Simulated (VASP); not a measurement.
# ZnSiP2 (I-42d) in VASP: a series of runs

ZnSiP2 is run at these levels: PBEsol, PBE; tasks: single point.

Program: VASP 6.6.1. These are calculated values, not measurements. Logs are shortened: lines on timing, memory, paths and dates and some standing lists are left out, and cuts for length are marked.

### Step 1. The cell of the first run

It takes space group I-42d (No. 122, tetragonal). The conventional cell has a = 5.479 Å, b = 5.479 Å, c = 10.665 Å, α = 90.00°, β = 90.00°, γ = 90.00°. Zn (site symmetry -4) has 4 P at 2.41 Å within 3.2 Å. Within 3.0 Å of P (site symmetry 2) lie 2 Si at 2.30 Å and 2 Zn at 2.41 Å. Within 3.0 Å of Si (site symmetry -4) lie 4 P at 2.30 Å.

### Step 2. Single point, PBEsol

Contents of INCAR:

```
PREC = Accurate ; ENCUT = 500
EDIFF = 1E-6 ; ISMEAR = -1
SIGMA = 0.05 ; LREAL = F
LASPH = T ; NELM = 120
ALGO = Normal ; ISIF = 2
LWAVE = F ; LCHARG = F
GGA = PS ; NBANDS = 36
GGA_COMPAT = F
```

Contents of KPOINTS:

```
Automatic mesh
0
Gamma
  7 7 7
```

Contents of POSCAR:

```
ZnSiP2
1.0
   -2.7393970699      2.7393970699      5.3326062938
    2.7393970699     -2.7393970699      5.3326062938
    2.7393970699      2.7393970699     -5.3326062938
Zn P Si
2 4 2
Direct
    0.7500000000      0.2500000000      0.5000000000
    0.0000000000      0.0000000000      0.0000000000
    0.1423012000      0.6250000000      0.0173012000
    0.6076988000      0.1250000000      0.9826988000
    0.8750000000      0.8576988000      0.4826988000
    0.3750000000      0.3923012000      0.5173012000
    0.2500000000      0.7500000000      0.5000000000
    0.5000000000      0.5000000000      0.0000000000
```

Potentials or basis: VASP PAW PBE potentials, release 64 (Zn, P, Si).

Command:

```
$ cat potpaw_PBE.64/Zn/POTCAR potpaw_PBE.64/P/POTCAR potpaw_PBE.64/Si/POTCAR > POTCAR
$ mpirun -np 1 vasp_std > vasp.out
```

OUTCAR:

```text
PREC = Accurate
   ENCUT = 500
   EDIFF = 1E-6
   ISMEAR = -1
   LREAL = F
   LASPH = T
   NELM = 120
   ISIF = 2
   GGA = PS

 ion  position               nearest neighbor table
   1  0.750  0.250  0.500-   3 2.41   5 2.41   6 2.41   4 2.41
   2  0.000  0.000  0.000-   6 2.41   3 2.41   4 2.41   5 2.41
   3  0.142  0.625  0.017-   7 2.30   8 2.30   2 2.41   1 2.41
   4  0.608  0.125  0.983-   7 2.30   8 2.30   1 2.41   2 2.41
   5  0.875  0.858  0.483-   7 2.30   8 2.30   2 2.41   1 2.41
   6  0.375  0.392  0.517-   7 2.30   8 2.30   1 2.41   2 2.41
   7  0.250  0.750  0.500-   3 2.30   4 2.30   5 2.30   6 2.30
   8  0.500  0.500  0.000-   3 2.30   4 2.30   5 2.30   6 2.30

  LATTYP: Found a body centered tetragonal cell.
 ALAT       =     5.4787941398
 C/A-ratio  =     1.9466350287

  Lattice vectors:

 A1 = (  -2.7393970699,   2.7393970699,   5.3326062938)
 A2 = (   2.7393970699,  -2.7393970699,   5.3326062938)
 A3 = (   2.7393970699,   2.7393970699,  -5.3326062938)

Analysis of symmetry for initial positions (statically):
=====================================================================
 Subroutine PRICEL returns:
 Original cell was already a primitive cell.

 Routine SETGRP: Setting up the symmetry group for a
 body centered tetragonal supercell.

 Subroutine GETGRP returns: Found  8 space group operations
 (whereof  4 operations were pure point group operations)
 out of a pool of 16 trial point group operations.

The static configuration has the point symmetry S_4 .
 The point group associated with its full space group is D_2d.

Analysis of symmetry for dynamics (positions and initial velocities):
=====================================================================
 Subroutine PRICEL returns:
 Original cell was already a primitive cell.

 Routine SETGRP: Setting up the symmetry group for a
 body centered tetragonal supercell.

 Subroutine GETGRP returns: Found  8 space group operations
 (whereof  4 operations were pure point group operations)
 out of a pool of 16 trial point group operations.

The dynamic configuration has the point symmetry S_4 .
 The point group associated with its full space group is D_2d.

 Subroutine INISYM returns: Found  8 space group operations
 (whereof  4 operations are pure point group operations),
 and found     1 'primitive' translations

----------------------------------------------------------------------------------------

                                     Primitive cell

  volume of cell :     160.0698

  direct lattice vectors                    reciprocal lattice vectors
    -2.739397070  2.739397070  5.332606294     0.000000000  0.182521915  0.093762782
     2.739397070 -2.739397070  5.332606294     0.182521915  0.000000000  0.093762782
     2.739397070  2.739397070 -5.332606294     0.182521915  0.182521915  0.000000000

  length of vectors
     6.591303551  6.591303551  6.591303551     0.205196756  0.205196756  0.258124968

  position of ions in fractional coordinates (direct lattice)
     0.750000000  0.250000000  0.500000000
     0.000000000  0.000000000  0.000000000
     0.142301200  0.625000000  0.017301200
     0.607698800  0.125000000  0.982698800
     0.875000000  0.857698800  0.482698800
     0.375000000  0.392301200  0.517301200
     0.250000000  0.750000000  0.500000000
     0.500000000  0.500000000  0.000000000

  ion indices of the primitive-cell ions
   primitive index   ion index
                 1           1
                 2           2
                 3           3
                 4           4
                 5           5
                 6           6
                 7           7
                 8           8

----------------------------------------------------------------------------------------

 KPOINTS: Automatic mesh

Automatic generation of k-mesh.
 Grid dimensions read from file:
 generate k-points for:    7    7    7

 Generating k-lattice:

  Cartesian coordinates                     Fractional coordinates (reciprocal lattice)
     0.000000000  0.026074559  0.013394683     0.142857143 -0.000000000  0.000000000
     0.026074559  0.000000000  0.013394683    -0.000000000  0.142857143  0.000000000
     0.026074559  0.026074559  0.000000000     0.000000000  0.000000000  0.142857143

  Length of vectors
     0.029313822  0.029313822  0.036874995

  Shift w.r.t. Gamma in fractional coordinates (k-lattice)
     0.000000000  0.000000000  0.000000000

 Subroutine IBZKPT returns following result:
 ===========================================

 Found     40 irreducible k-points:

 Following reciprocal coordinates:
            Coordinates               Weight
  0.000000  0.000000  0.000000      1.000000
  0.142857  0.000000 -0.000000      8.000000
  0.285714  0.000000  0.000000      8.000000
  0.428571  0.000000  0.000000      8.000000
  0.142857  0.142857 -0.000000      8.000000
  0.285714  0.142857 -0.000000     16.000000
[... 16 lines left out ...]
 -0.142857  0.285714  0.142857      8.000000
 -0.428571  0.428571  0.142857      8.000000
 [... further k-points ...]
   k-points           NKPTS =     40   k-points in BZ     NKDIM =     40   number of bands    NBANDS=     36
   number of dos      NEDOS =    301   number of ions     NIONS =      8
   total plane-waves  NPLWV = 110592
   dimension x,y,z NGX =    48 NGY =   48 NGZ =   48
   dimension x,y,z NGXF=    96 NGYF=   96 NGZF=   96
   ions per type =               2   4   2
   NGX,Y,Z   is equivalent  to a cutoff of  12.11, 12.11, 12.11 a.u.
   NGXF,Y,Z  is equivalent  to a cutoff of  24.21, 24.21, 24.21 a.u.
 SYSTEM =  unknown system
   PREC   = accura    normal or accurate (medium, high low for compatibility)
   ISTART =      0    job   : 0-new  1-cont  2-samecut
   ICHARG =      2    charge: 1-file 2-atom 10-const
   ISPIN  =      1    spin polarized calculation?
   LNONCOLLINEAR =      F non collinear calculations
   LSORBIT =      F    spin-orbit coupling
   LASPH  =      T    aspherical Exc in radial PAW
   ENCUT  =  500.0 eV  36.75 Ry    6.06 a.u.  12.02 12.02 12.02*2*pi/ulx,y,z
   NELM   =    120;   NELMIN=  2; NELMDL= -5     # of ELM steps
   EDIFF  = 0.1E-05   stopping-criterion for ELM
   LREAL  =      F    real-space projection
   EDIFFG = 0.1E-04   stopping-criterion for IOM
   NSW    =      0    number of steps for IOM
   IBRION =     -1    ionic relax: 0-MD 1-quasi-New 2-CG
   NFREE  =      0    steps in history (QN), initial steepest desc. (CG)
   ISIF   =      2    stress and relaxation
   ISYM   =      2    0-nonsym 1-usesym 2-fastsym
   POTIM  = 0.5000    time-step for ionic-motion
   TEBEG  =    0.0;   TEEND  =   0.0 temperature during run
   PSTRESS=    0.0 pullay stress
   NELECT =      52.0000    total number of electrons
   NUPDOWN=      -1.0000    fix difference up-down
   EMIN   =  10.00;   EMAX   =-10.00  energy-range for DOS
   EFERMI =   0.00;   METHOD = LEGACY
   ISMEAR =    -1;   SIGMA  =   0.05  broadening in eV -4-tet -1-fermi 0-gaus
   EFERMI_NEDOS =   21; number of points for ismear=-14 and -15
   IALGO  =     38    algorithm
   IMIX   =      4    mixing-type and parameters
     AMIX     =   0.40;   BMIX     =  1.00
     AMIX_MAG =   1.60;   BMIX_MAG =  1.00
  volume/ion in A,a.u.               =      20.01       135.03
  Fermi-wavevector in a.u.,A,eV,Ry     =   1.125398  2.126694 17.232058  1.266521
  Thomas-Fermi vector in A             =   2.262075
   LORBIT       =      0    0 simple, 1 ext, 2 COOP (PROOUT), +10 PAW based schemes
   GGA     = PS    functional components
   LHFCALC =     F    Hartree Fock is set to
   AEXX    =    0.0000 exact exchange contribution
   IVDW    =     0    specifies the selected vdW correction
   LEPSILON=     F    determine dielectric tensor
   LRPA    =     F    only Hartree local field effects (RPA)
 non-spin polarized calculation
  energy-cutoff  :      500.00
  volume of cell :      160.07
 maximum number of plane-waves:      4086
   NGX = 25   NGY = 25   NGZ = 25

 number of electron      51.9999985 magnetization

 Free energy of the ion-electron system (eV)
  ---------------------------------------------------
  ext. energy  EPLUGINS =         0.00000000
  ---------------------------------------------------
  free energy    TOTEN  =       -40.06143411 eV

  energy without entropy =      -40.06143407  energy(sigma->0) =      -40.06143409

 E-fermi :   4.6630     XC(G=0):  -9.7322

 val. band max:        4.0212327988   @ k =   0.0000   0.0000   0.0000
 cond. band min:       5.3291988941   @ k =   0.0000   0.0000   0.0000
 fundamental gap:      1.3079660953
 Fermi energy:         4.6629560376

 k-point     1 :       0.0000    0.0000    0.0000
  band No.  band energies     occupation
      1      -8.6465      2.00000
      2      -5.8867      2.00000
      3      -5.8804      2.00000
      4      -5.8804      2.00000
      5      -4.3491      2.00000
      6      -2.6326      2.00000
[... 28 lines left out ...]
     35       8.9657      0.00000
     36       9.3234      0.00000

 k-point     2 :       0.1429    0.0000   -0.0000
  band No.  band energies     occupation
      1      -8.5590      2.00000
      2      -6.0980      2.00000
      3      -5.9515      2.00000
      4      -5.9140      2.00000
      5      -4.1463      2.00000
      6      -2.6738      2.00000
[... 28 lines left out ...]
     35       8.9719      0.00000
     36       9.5504      0.00000

 k-point     3 :       0.2857    0.0000    0.0000
  band No.  band energies     occupation
      1      -8.3113      2.00000
      2      -6.5643      2.00000
      3      -6.0817      2.00000
      4      -5.9974      2.00000
      5      -3.7799      2.00000
      6      -2.8312      2.00000
[... 28 lines left out ...]
     35       8.8573      0.00000
     36       9.7515      0.00000
[... 742 lines left out ...]
 k-point    23 :      -0.1429    0.2857    0.1429
  band No.  band energies     occupation
      1      -8.0777      2.00000
      2      -6.8404      2.00000
      3      -6.3661      2.00000
      4      -5.8962      2.00000
      5      -3.5874      2.00000
      6      -2.9049      2.00000
[... 28 lines left out ...]
     35       9.6319      0.00000
     36       9.9375      0.00000

 k-point    24 :      -0.4286    0.4286    0.1429
  band No.  band energies     occupation
      1      -7.5843      2.00000
      2      -7.1986      2.00000
      3      -6.4501      2.00000
      4      -6.1990      2.00000
      5      -3.1837      2.00000
      6      -3.0080      2.00000
[... 28 lines left out ...]
     35       9.0183      0.00000
     36       9.3544      0.00000

 [... further k-points ...]
[... 5 lines left out ...]
  --------------------------------------------------------------------------------------
  -------------------------------------------------------------------------------------
  Total       -5.2365624     -5.2365624     -5.1694825      0.0000000     -0.0000000      0.0000000
  in kB      -52.4140095    -52.4140095    -51.7425903      0.0000000     -0.0000000      0.0000000
  external PRESSURE =     -52.1902031 kB  Pullay stress =       0.0000000 kB

 VOLUME and BASIS-vectors are now :
 -----------------------------------------------------------------------------
  energy-cutoff  :      500.00
  volume of cell :      160.07
      direct lattice vectors                 reciprocal lattice vectors
    -2.739397070  2.739397070  5.332606294     0.000000000  0.182521915  0.093762782
     2.739397070 -2.739397070  5.332606294     0.182521915  0.000000000  0.093762782
     2.739397070  2.739397070 -5.332606294     0.182521915  0.182521915  0.000000000

 POSITION                                       TOTAL-FORCE (eV/Angst)
 -----------------------------------------------------------------------------------
      0.00000      2.73940      2.66630         0.000000     -0.000000      0.000000
      0.00000      0.00000      0.00000         0.000000      0.000000     -0.000000
      1.36970     -1.27491      3.99945         0.000000     -0.018119      0.000000
      1.36970      4.01431     -1.33315         0.000000      0.018119     -0.000000
      1.27491      1.36970      6.66576         0.018119     -0.000000     -0.000000
      1.46449      1.36970      1.33315        -0.018119      0.000000      0.000000
      2.73940      0.00000      2.66630         0.000000      0.000000     -0.000000
      0.00000      0.00000      5.33261         0.000000      0.000000     -0.000000
 -----------------------------------------------------------------------------------
    total drift:                                0.000001      0.000001      0.000000

  FREE ENERGIE OF THE ION-ELECTRON SYSTEM (eV)
  ---------------------------------------------------
  free  energy   TOTEN  =       -40.0614341125 eV

  energy  without entropy=      -40.0614340651  energy(sigma->0) =      -40.06143409
```

It took 4.6 min on 1 thread of AMD EPYC 7R43 (Zen 3), shared host; peak memory 0.39 GiB.

Results:

- Free energy: -40.0614 eV
- Pressure: -5.2 GPa
- Largest force: 0.018 eV/Å
- Band gap on the k mesh: 1.31 eV, direct

Forces in eV/Å, atoms in the order of the input:
```
Zn   0.000  0.000  0.000
Zn   0.000  0.000  0.000
P    0.000 -0.018  0.000
P    0.000  0.018  0.000
P    0.018  0.000  0.000
P   -0.018  0.000  0.000
Si   0.000  0.000  0.000
Si   0.000  0.000  0.000
```

Levels at points of the mesh, in eV from the valence-band top:
```tsv
k point	band 22	band 23	band 24	band 25	band 26	band 27	band 28	band 29	band 30	band 31
(0.00, 0.00, 0.00)	-2.21	-2.21	-0.12	-0.12	0.00	1.31	1.85	2.07	3.22	3.22
```

Caveat: the PAW data sets were made with another functional, which shifts forces and pressure a little. Expect the measured gap to be larger: semilocal functionals such as PBEsol lack the derivative discontinuity.

### Step 3. Single point, PBE

This run uses another cell than the first one, of 19.33 Å³/atom, 0.966 times its volume.

Contents of INCAR:

```
SYSTEM = ZnSiP2
PREC     = Accurate       ! precision mode
ENCUT    = 500            ! plane-wave cutoff, eV
EDIFF    = 1E-6           ! SCF threshold, eV
ISMEAR   = -1             ! smearing method
SIGMA    = 0.05           ! smearing width, eV
LREAL    = .False.        ! projectors in reciprocal space
LASPH    = .True.         ! aspherical terms in the spheres
NELM     = 120            ! most SCF steps
ALGO     = Normal         ! electronic algorithm
ISIF     = 2              ! what is computed and relaxed
LWAVE    = .False.        ! write WAVECAR
LCHARG   = .False.        ! write CHGCAR
GGA      = PE             ! functional
NBANDS   = 36             ! bands
GGA_COMPAT= .False.
```

Contents of KPOINTS:

```
Automatic mesh
0
Gamma
  7 7 7
  0 0 0
```

Contents of POSCAR:

```
ZnSiP2
1.0
   -2.7089155529      2.7089155529      5.2688113371
    2.7089155529     -2.7089155529      5.2688113371
    2.7089155529      2.7089155529     -5.2688113371
Zn P Si
2 4 2
Direct
    0.7500000000      0.2500000000      0.5000000000
    0.0000000000      0.0000000000      0.0000000000
    0.1422489026      0.6250000000      0.0172489026
    0.6077510974      0.1250000000      0.9827510974
    0.8750000000      0.8577510974      0.4827510974
    0.3750000000      0.3922489026      0.5172489026
    0.2500000000      0.7500000000      0.5000000000
    0.5000000000      0.5000000000      0.0000000000
```

Potentials or basis: VASP PAW PBE potentials, release 64 (Zn, P, Si).

Command:

```
$ cat potpaw_PBE.64/Zn/POTCAR potpaw_PBE.64/P/POTCAR potpaw_PBE.64/Si/POTCAR > POTCAR
$ mpirun -np 1 vasp_std > vasp.out
```

It took 3.3 min on 1 thread of Intel Xeon Platinum 8259CL at 2.50GHz (Skylake/Cascade Lake), shared host; peak memory 0.42 GiB.

It converged, with:

```yaml
Free_energy: -37.2050 eV
Pressure: 0.0 GPa
Largest_force: 0.032 eV/Å
Band_gap_on_the_k_mesh: 1.36 eV, direct
```

Forces on the atoms (eV/Å):
```
Zn   0.000  0.000  0.000
Zn   0.000  0.000  0.000
P    0.000  0.032  0.000
P    0.000 -0.032  0.000
P   -0.032  0.000  0.000
P    0.032  0.000  0.000
Si   0.000  0.000  0.000
Si   0.000  0.000  0.000
```

Levels at points of the mesh, in eV from the valence-band top:
```
           k point  band 23  band 24  band 25  band 26  band 27  band 28  band 29  band 30
(0.00, 0.00, 0.00)    -2.28    -0.13    -0.13     0.00     1.36     1.91     2.43     3.29
```

A k mesh can miss the band edges. Expect the measured gap to be larger: semilocal functionals such as PBE lack the derivative discontinuity.
